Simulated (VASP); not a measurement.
# Ge5Pd (P-6m2) in VASP: relaxation of cell and atoms with PBE

Aim: the relaxation of cell and atoms of Ge5Pd with PBE.

Everything below comes from runs of VASP 6.6.1. Logs are shortened: lines on timing, memory, paths and dates and some standing lists are left out, and cuts for length are marked.

### 1 The cell of the first run

The structure is hexagonal, space group P-6m2 (No. 187). The conventional cell has a = 3.171 Å, b = 3.171 Å, c = 16.023 Å, α = 90.00°, β = 90.00°, γ = 120.00°. Ge (site symmetry 3m) has 9 Ge at 3.17 to 3.25 Å and 3 Pd at 3.22 Å within 4.2 Å. Ge (site symmetry 3m) has 12 Ge at 3.17 to 3.25 Å within 4.2 Å. Within 4.2 Å of Ge (site symmetry -6m2) lie 12 Ge at 3.17 to 3.25 Å. Within 4.2 Å of Pd (site symmetry -6m2) lie 6 Pd at 3.17 Å and 6 Ge at 3.22 Å.

The cell was generated, and may not be a known phase.

### 2 Relaxation of cell and atoms, PBE

INCAR

```
SYSTEM = Ge5Pd
PREC = Accurate ; ENCUT = 630
EDIFF = 1E-7 ; ISMEAR = 0
SIGMA = 0.1 ; LREAL = .FALSE.
LASPH = .TRUE. ; NELM = 120
ALGO = Normal ; ISIF = 3
LWAVE = .FALSE. ; LCHARG = .FALSE.
GGA = PE ; IBRION = 2
NSW = 90 ; EDIFFG = -0.04
GGA_COMPAT = .FALSE. ; NELMIN = 4
```

KPOINTS

```
Automatic mesh
0
G
  6 6 1
  0 0 0
```

POSCAR

```
Ge5Pd
1.0
    3.1707962800      0.0000000000      0.0000000000
   -1.5853981400      2.7459901300      0.0000000000
    0.0000000000      0.0000000000     16.0229551700
Ge Pd
5 1
Direct
    0.6666666700      0.3333333300      0.8349520000
    0.0000000000      0.0000000000      0.6673210300
    0.6666666700      0.3333333300      0.5000000000
    0.0000000000      0.0000000000      0.3326789700
    0.6666666700      0.3333333300      0.1650480000
    0.0000000000      0.0000000000      0.0000000000
```

Potentials or basis: VASP PAW PBE potentials, release 64 (Ge_d, Pd_sv_GW).

On the command line:

```
$ cat potpaw_PBE.64/Ge_d/POTCAR potpaw_PBE.64/Pd_sv_GW/POTCAR > POTCAR
$ mpirun -np 1 vasp_std > vasp.out
```

OUTCAR:

```text
SYSTEM = Ge5Pd
   PREC = Accurate
   ENCUT = 630
   EDIFF = 1E-7
   ISMEAR = 0
   LREAL = .FALSE.
   LASPH = .TRUE.
   NELM = 120
   ISIF = 3
   GGA = PE
   IBRION = 2
   NSW = 90
   EDIFFG = -0.04
   NELMIN = 4

 ion  position               nearest neighbor table
   1  0.667  0.333  0.835-
   2  0.000  0.000  0.667-
   3  0.667  0.333  0.500-
   4  0.000  0.000  0.333-
   5  0.667  0.333  0.165-
   6  0.000  0.000  0.000-

  LATTYP: Found a hexagonal cell.
 ALAT       =     3.1707962800
 C/A-ratio  =     5.0532906422

  Lattice vectors:

 A1 = (   3.1707962800,   0.0000000000,   0.0000000000)
 A2 = (  -1.5853981400,   2.7459901300,   0.0000000000)
 A3 = (   0.0000000000,   0.0000000000,  16.0229551700)

Analysis of symmetry for initial positions (statically):
=====================================================================
 Subroutine PRICEL returns:
 Original cell was already a primitive cell.

 Routine SETGRP: Setting up the symmetry group for a
 hexagonal supercell.

 Subroutine GETGRP returns: Found 12 space group operations
 (whereof 12 operations were pure point group operations)
 out of a pool of 24 trial point group operations.

The static configuration has the point symmetry D_3h.

Analysis of symmetry for dynamics (positions and initial velocities):
=====================================================================
 Subroutine PRICEL returns:
 Original cell was already a primitive cell.

 Routine SETGRP: Setting up the symmetry group for a
 hexagonal supercell.

 Subroutine GETGRP returns: Found 12 space group operations
 (whereof 12 operations were pure point group operations)
 out of a pool of 24 trial point group operations.

The dynamic configuration has the point symmetry D_3h.

 Subroutine INISYM returns: Found 12 space group operations
 (whereof 12 operations are pure point group operations),
 and found     1 'primitive' translations

----------------------------------------------------------------------------------------

                                     Primitive cell

  volume of cell :     139.5115

  direct lattice vectors                    reciprocal lattice vectors
     3.170796280  0.000000000  0.000000000     0.315378193  0.182083684  0.000000000
    -1.585398140  2.745990130  0.000000000     0.000000000  0.364167369  0.000000000
     0.000000000  0.000000000 16.022955170     0.000000000  0.000000000  0.062410460

  length of vectors
     3.170796280  3.170796281 16.022955170     0.364167369  0.364167369  0.062410460

  position of ions in fractional coordinates (direct lattice)
     0.666666670  0.333333330  0.834952000
     0.000000000  0.000000000  0.667321030
     0.666666670  0.333333330  0.500000000
     0.000000000  0.000000000  0.332678970
     0.666666670  0.333333330  0.165048000
     0.000000000  0.000000000  0.000000000

  ion indices of the primitive-cell ions
   primitive index   ion index
                 1           1
                 2           2
                 3           3
                 4           4
                 5           5
                 6           6

----------------------------------------------------------------------------------------

 KPOINTS: Automatic mesh

Automatic generation of k-mesh.
 Grid dimensions read from file:
 generate k-points for:    6    6    1

 Generating k-lattice:

  Cartesian coordinates                     Fractional coordinates (reciprocal lattice)
     0.052563032  0.030347281  0.000000000     0.166666667  0.000000000  0.000000000
     0.000000000  0.060694561  0.000000000     0.000000000  0.166666667  0.000000000
     0.000000000  0.000000000  0.062410460     0.000000000  0.000000000  1.000000000

  Length of vectors
     0.060694561  0.060694561  0.062410460

  Shift w.r.t. Gamma in fractional coordinates (k-lattice)
     0.000000000  0.000000000  0.000000000

 Subroutine IBZKPT returns following result:
 ===========================================

 Found      7 irreducible k-points:

 Following reciprocal coordinates:
            Coordinates               Weight
  0.000000  0.000000  0.000000      1.000000
  0.166667  0.000000  0.000000      6.000000
  0.333333  0.000000  0.000000      6.000000
  0.500000 -0.000000  0.000000      3.000000
  0.166667  0.166667  0.000000      6.000000
  0.333333  0.166667  0.000000     12.000000
  0.333333  0.333333  0.000000      2.000000
   k-points           NKPTS =      7   k-points in BZ     NKDIM =      7   number of bands    NBANDS=     52
   number of dos      NEDOS =    301   number of ions     NIONS =      6
   total plane-waves  NPLWV = 109760
   dimension x,y,z NGX =    28 NGY =   28 NGZ =  140
   dimension x,y,z NGXF=    56 NGYF=   56 NGZF=  280
   ions per type =               5   1
   NGX,Y,Z   is equivalent  to a cutoff of  14.68, 14.68, 14.53 a.u.
   NGXF,Y,Z  is equivalent  to a cutoff of  29.36, 29.36, 29.05 a.u.
 SYSTEM =  Ge5Pd
   PREC   = accura    normal or accurate (medium, high low for compatibility)
   ISTART =      0    job   : 0-new  1-cont  2-samecut
   ICHARG =      2    charge: 1-file 2-atom 10-const
   ISPIN  =      1    spin polarized calculation?
   LNONCOLLINEAR =      F non collinear calculations
   LSORBIT =      F    spin-orbit coupling
   LASPH  =      T    aspherical Exc in radial PAW
   ENCUT  =  630.0 eV  46.30 Ry    6.80 a.u.   6.49  6.49 32.79*2*pi/ulx,y,z
   NELM   =    120;   NELMIN=  4; NELMDL= -5     # of ELM steps
   EDIFF  = 0.1E-06   stopping-criterion for ELM
   LREAL  =      F    real-space projection
   EDIFFG = -.4E-01   stopping-criterion for IOM
   NSW    =     90    number of steps for IOM
   IBRION =      2    ionic relax: 0-MD 1-quasi-New 2-CG
   NFREE  =      1    steps in history (QN), initial steepest desc. (CG)
   ISIF   =      3    stress and relaxation
   ISYM   =      2    0-nonsym 1-usesym 2-fastsym
   POTIM  = 0.5000    time-step for ionic-motion
   TEBEG  =    0.0;   TEEND  =   0.0 temperature during run
   PSTRESS=    0.0 pullay stress
   NELECT =      88.0000    total number of electrons
   NUPDOWN=      -1.0000    fix difference up-down
   EMIN   =  10.00;   EMAX   =-10.00  energy-range for DOS
   EFERMI =   0.00;   METHOD = LEGACY
   ISMEAR =     0;   SIGMA  =   0.10  broadening in eV -4-tet -1-fermi 0-gaus
   EFERMI_NEDOS =   21; number of points for ismear=-14 and -15
   IALGO  =     38    algorithm
   IMIX   =      4    mixing-type and parameters
     AMIX     =   0.40;   BMIX     =  1.00
     AMIX_MAG =   1.60;   BMIX_MAG =  1.00
  volume/ion in A,a.u.               =      23.25       156.91
  Fermi-wavevector in a.u.,A,eV,Ry     =   1.403996  2.653167 26.819854  1.971204
  Thomas-Fermi vector in A             =   2.526602
   LORBIT       =      0    0 simple, 1 ext, 2 COOP (PROOUT), +10 PAW based schemes
   GGA     = PE    functional components
   LHFCALC =     F    Hartree Fock is set to
   AEXX    =    0.0000 exact exchange contribution
   IVDW    =     0    specifies the selected vdW correction
   LEPSILON=     F    determine dielectric tensor
   LRPA    =     F    only Hartree local field effects (RPA)
 conjugate gradient relaxation of ions
 non-spin polarized calculation
 Gauss-broadening in eV      SIGMA  =   0.10
  energy-cutoff  :      630.00
  volume of cell :      139.51
 maximum number of plane-waves:      5057
 NGX is ok and might be reduce to    28

--------------------------------------- Ionic step        1  -------------------------------------------

 number of electron      88.0000012 magnetization

 Free energy of the ion-electron system (eV)
  ---------------------------------------------------
  ext. energy  EPLUGINS =         0.00000000
  ---------------------------------------------------
  free energy    TOTEN  =       -23.50724704 eV

  energy without entropy =      -23.48054682  energy(sigma->0) =      -23.49389693

 E-fermi :   4.6265     XC(G=0): -10.3645

 val. band max:        4.6062758307   @ k =   0.3333   0.3333   0.0000
 cond. band min:       4.6676816459   @ k =   0.5000  -0.0000   0.0000
 fundamental gap:      0.0614058152
 Fermi energy:         4.6265010142

 k-point     1 :       0.0000    0.0000    0.0000
  band No.  band energies     occupation
      1     -78.7818      2.00000
      2     -44.5664      2.00000
      3     -44.4662      2.00000
      4     -44.4662      2.00000
      5     -20.2399      2.00000
      6     -20.2399      2.00000
[... 476 lines left out ...]
 POSITION                                       TOTAL-FORCE (eV/Angst)
 -----------------------------------------------------------------------------------
      1.46382      0.84514     12.23149         0.000000      0.000000      1.128950
     -0.00000      0.00000      9.73396        -0.000000     -0.000000     -0.290815
      1.46382      0.84514      7.30015        -0.000000     -0.000000      0.000000
     -0.00000      0.00000      4.86633        -0.000000     -0.000000      0.290815
      1.46382      0.84514      2.36881         0.000000      0.000000     -1.128950
     -0.00000      0.00000     -0.00000        -0.000000      0.000000      0.000000
 -----------------------------------------------------------------------------------
    total drift:                               -0.000021      0.000012      0.000000

  FREE ENERGIE OF THE ION-ELECTRON SYSTEM (eV)
  ---------------------------------------------------
  free  energy   TOTEN  =       -24.8358170241 eV

  energy  without entropy=      -24.7931467845  energy(sigma->0) =      -24.81448190

[... ionic steps 4 to 34 ...]

--------------------------------------- Ionic step       35  -------------------------------------------

 number of electron      87.9999999 magnetization

------------------------ aborting loop because EDIFF is reached ----------------------------------------

  FORCE on cell =-STRESS in cart. coord.  units (eV):
  Direction    XX          YY          ZZ          XY          YZ          ZX
  --------------------------------------------------------------------------------------
  -------------------------------------------------------------------------------------
  Total        0.1126342      0.1126342      0.2094693      0.0000000      0.0000000     -0.0000000
  in kB        1.6248384      1.6248384      3.0217621      0.0000000      0.0000000     -0.0000000
  external PRESSURE =       2.0904796 kB  Pullay stress =       0.0000000 kB

 VOLUME and BASIS-vectors are now :
 -----------------------------------------------------------------------------
  energy-cutoff  :      630.00
  volume of cell :      111.06
      direct lattice vectors                 reciprocal lattice vectors
     3.165619530  0.000000000 -0.000000000     0.315893932  0.182381446 -0.000000000
    -1.582809765  2.741506933  0.000000000    -0.000000000  0.364762893  0.000000000
     0.000000000 -0.000000000 12.797428609     0.000000000 -0.000000000  0.078140698
[... 41 lines left out ...]
 POSITION                                       TOTAL-FORCE (eV/Angst)
 -----------------------------------------------------------------------------------
      1.58195      0.91334     10.84449         0.000000     -0.000000      0.044640
      0.00000      0.00000      8.57400        -0.000000      0.000000     -0.040986
      1.58195      0.91334      6.39716         0.000000      0.000000     -0.000000
     -0.00000      0.00000      4.22032        -0.000000      0.000000      0.040986
      1.58195      0.91334      1.94983         0.000000     -0.000000     -0.044640
      3.16389      0.00000      0.00000        -0.000000      0.000000     -0.000000
 -----------------------------------------------------------------------------------
    total drift:                               -0.000021      0.000012     -0.000000

  FREE ENERGIE OF THE ION-ELECTRON SYSTEM (eV)
  ---------------------------------------------------
  free  energy   TOTEN  =       -25.2402365029 eV

  energy  without entropy=      -25.2208919630  energy(sigma->0) =      -25.23056423

--------------------------------------- Ionic step       37  -------------------------------------------

 number of electron      88.0000007 magnetization

 Free energy of the ion-electron system (eV)
  ---------------------------------------------------
  ext. energy  EPLUGINS =         0.00000000
  ---------------------------------------------------
  free energy    TOTEN  =       -25.24092994 eV

  energy without entropy =      -25.22189432  energy(sigma->0) =      -25.23141213

 E-fermi :   7.0189     XC(G=0): -11.4797

 val. band max:        6.9011925130   @ k =   0.1667   0.1667   0.0000
 cond. band min:       7.0637768856   @ k =   0.3333   0.1667   0.0000
 fundamental gap:      0.1625843726
 Fermi energy:         7.0189135769

 k-point     1 :       0.0000    0.0000    0.0000
  band No.  band energies     occupation
      1     -77.9676      2.00000
      2     -43.8417      2.00000
      3     -43.6079      2.00000
      4     -43.6079      2.00000
      5     -18.0014      2.00000
      6     -18.0014      2.00000
[... 396 lines left out ...]
 POSITION                                       TOTAL-FORCE (eV/Angst)
 -----------------------------------------------------------------------------------
      1.58297      0.91393     10.86049        -0.000000      0.000000      0.036219
      3.16593      0.00000      8.57754         0.000000     -0.000000     -0.025674
      1.58297      0.91393      6.40526         0.000000     -0.000000      0.000000
      3.16593      0.00000      4.23299         0.000000     -0.000000      0.025674
      1.58297      0.91393      1.95004        -0.000000      0.000000     -0.036219
     -0.00000      0.00000      0.00000         0.000000     -0.000000      0.000000
 -----------------------------------------------------------------------------------
    total drift:                               -0.000021      0.000012      0.000000

  FREE ENERGIE OF THE ION-ELECTRON SYSTEM (eV)
  ---------------------------------------------------
  free  energy   TOTEN  =       -25.2409299401 eV

  energy  without entropy=      -25.2218943190  energy(sigma->0) =      -25.23141213

 reached required accuracy - stopping structural energy minimisation
```

Wall time 45 min (1 thread of Intel Xeon Platinum 8488C (Sapphire Rapids), shared host); peak memory 0.41 GiB.

Results:

- Free energy: -25.2409 eV
- Relaxed volume: 18.53 Å³/atom
- Relaxed cell: a = 3.166 Å, b = 3.166 Å, c = 12.811 Å, α = 90.00°, β = 90.00°, γ = 120.00°
- Space group after relaxing (to 0.1 Å): P-6m2 (No. 187)
- Energy gained by relaxing: 288.9 meV/atom
- Ionic steps: 37
- Pressure after relaxing: -0.1 GPa
- Largest force after relaxing: 0.036 eV/Å
- Band gap on the k mesh: zero (bands 44 and 45 overlap by 6.70 eV)

Forces on the atoms (eV/Å):
```
Ge   0.000  0.000  0.036
Ge   0.000  0.000 -0.026
Ge   0.000  0.000  0.000
Ge   0.000  0.000  0.026
Ge   0.000  0.000 -0.036
Pd   0.000  0.000  0.000
```

Step by step:
| step | energy change (eV) | largest force (eV/Å) | pressure (GPa) | volume (Å³) |
| --- | --- | --- | --- | --- |
| 1 | 0.0000 | 0.8433 | -10.52 | 139.51 |
| 2 | -1.3154 | 1.1274 | -0.99 | 110.90 |
| 3 | -1.3286 | 1.1289 | 0.71 | 108.38 |
| 4 | -1.4641 | 0.7997 | 1.09 | 107.92 |
| 5 | -1.5705 | 0.2767 | 4.03 | 106.57 |
| 6 | -1.5878 | 0.1164 | 2.78 | 106.98 |
| 7 | -1.6235 | 0.1085 | -1.47 | 113.71 |
| 8 | -1.6308 | 0.1124 | -0.32 | 111.60 |
| 9 | -1.6361 | 0.0729 | -0.09 | 111.54 |
| 10 | -1.6391 | 0.1042 | 0.20 | 111.47 |
| 11 | -1.6382 | 0.2872 | 0.83 | 111.32 |
| 12 | -1.6397 | 0.1670 | 0.49 | 111.40 |
| 13 | -1.6425 | 0.2030 | 0.40 | 111.67 |
| 14 | -1.6570 | 0.2985 | 0.08 | 112.48 |
| 15 | -1.6764 | 0.3044 | -0.66 | 114.05 |
| 16 | -1.6813 | 0.3014 | -0.72 | 114.09 |
| 17 | -1.6863 | 0.3138 | -0.75 | 114.15 |
| 18 | -1.6925 | 0.3060 | -0.51 | 113.59 |
| 19 | -1.7048 | 0.2822 | 0.33 | 111.94 |
| 20 | -1.6993 | 0.2366 | 2.21 | 108.68 |
| 21 | -1.7075 | 0.2665 | 1.08 | 110.72 |
| 22 | -1.7128 | 0.2002 | 0.77 | 110.79 |
| 23 | -1.7202 | 0.0275 | 0.15 | 111.02 |
| 24 | -1.7204 | 0.0144 | 0.09 | 111.06 |
| 25 | -1.7204 | 0.0155 | 0.03 | 111.06 |
| 26 | -1.7213 | 0.0159 | 0.00 | 111.11 |
| 27 | -1.7241 | 0.0179 | -0.09 | 111.23 |
| 28 | -1.7291 | 0.0356 | -0.21 | 111.47 |
| 29 | -1.7265 | 0.0997 | -0.23 | 111.89 |
| 30 | -1.7306 | 0.0467 | -0.25 | 111.61 |
| 31 | -1.7306 | 0.0518 | -0.28 | 111.65 |
| 32 | -1.7310 | 0.0652 | 0.24 | 110.98 |
| 33 | -1.7312 | 0.0607 | 0.06 | 111.22 |
| 34 | -1.7320 | 0.0570 | 0.21 | 111.14 |
| 35 | -1.7325 | 0.0528 | 0.21 | 111.06 |
| 36 | -1.7330 | 0.0446 | 0.08 | 110.92 |
| 37 | -1.7337 | 0.0362 | -0.08 | 111.20 |

Final structure:
```yaml
crystal:
  lattice:
    - [3.16593, 0.00000, 0.00000]
    - [-1.58297, 2.74178, 0.00000]
    - [0.00000, 0.00000, 12.81053]
  atoms:
    - { symbol: Ge, position: [0.66667, 0.33333, 0.84778] }
    - { symbol: Ge, position: [0.00000, 0.00000, 0.66957] }
    - { symbol: Ge, position: [0.66667, 0.33333, 0.50000] }
    - { symbol: Ge, position: [0.00000, 0.00000, 0.33043] }
    - { symbol: Ge, position: [0.66667, 0.33333, 0.15222] }
    - { symbol: Pd, position: [0.00000, 0.00000, 0.00000] }
```

Caveat: the k points lie up to 0.49 Å⁻¹ apart in the final cell, too coarse for converged energies and pressures of a metal; the volume moved by over 15 % at a fixed basis, so the end points are rough.

The gap in the log of VASP goes by the Fermi energy; the results here count the filled bands.